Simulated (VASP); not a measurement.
A run of VASP 6.6.1:

INCAR

```
PREC     = Accurate       # precision mode
ENCUT    = 520            # plane-wave cutoff, eV
EDIFF    = 1E-6           # SCF threshold, eV
ISMEAR   = 0              # smearing method
SIGMA    = 0.1            # smearing width, eV
LREAL    = F              # projectors in reciprocal space
LASPH    = T              # aspherical terms in the spheres
NELM     = 100            # most SCF steps
ALGO     = Normal         # electronic algorithm
ISIF     = 2              # what is computed and relaxed
LWAVE    = F              # write WAVECAR
LCHARG   = T              # write CHGCAR
LDIPOL   = T            
IDIPOL   = 3            
DIPOL    = 0.5 0.5 0.500
GGA      = PE             # functional
IVDW     = 12             # dispersion correction
LELF     = T              # ELF
LVHAR    = T            
LVACPOTAV= T            
NBANDS   = 11             # bands
```

Contents of KPOINTS:

```
Automatic mesh
0
Gamma
  12 12 1
```

The input POSCAR:

```
C
1.0
    2.5795255378      0.0000000000      0.0000000000
   -1.2897627689      2.2339346454      0.0000000000
    0.0000000000      0.0000000000     28.0000000000
C
2
Direct
    0.3333333333      0.6666666667      0.5054285714
    0.6666666667      0.3333333333      0.4945714286
```

Potentials or basis: VASP PAW PBE potentials, release 64 (C).

Command:

```bash
$ cat potpaw_PBE.64/C/POTCAR > POTCAR
$ mpirun -np 1 vasp_std > vasp.out
```

Hardware: 1 thread of Intel Xeon 8259CL, on a shared host.

Problem. Estimate the wall time of this run.

Solution. Wall time 69 s on 1 thread of Intel Xeon 8259CL (shared host), peak memory 0.27 GiB. Counts: scf iterations 20, k points 19.
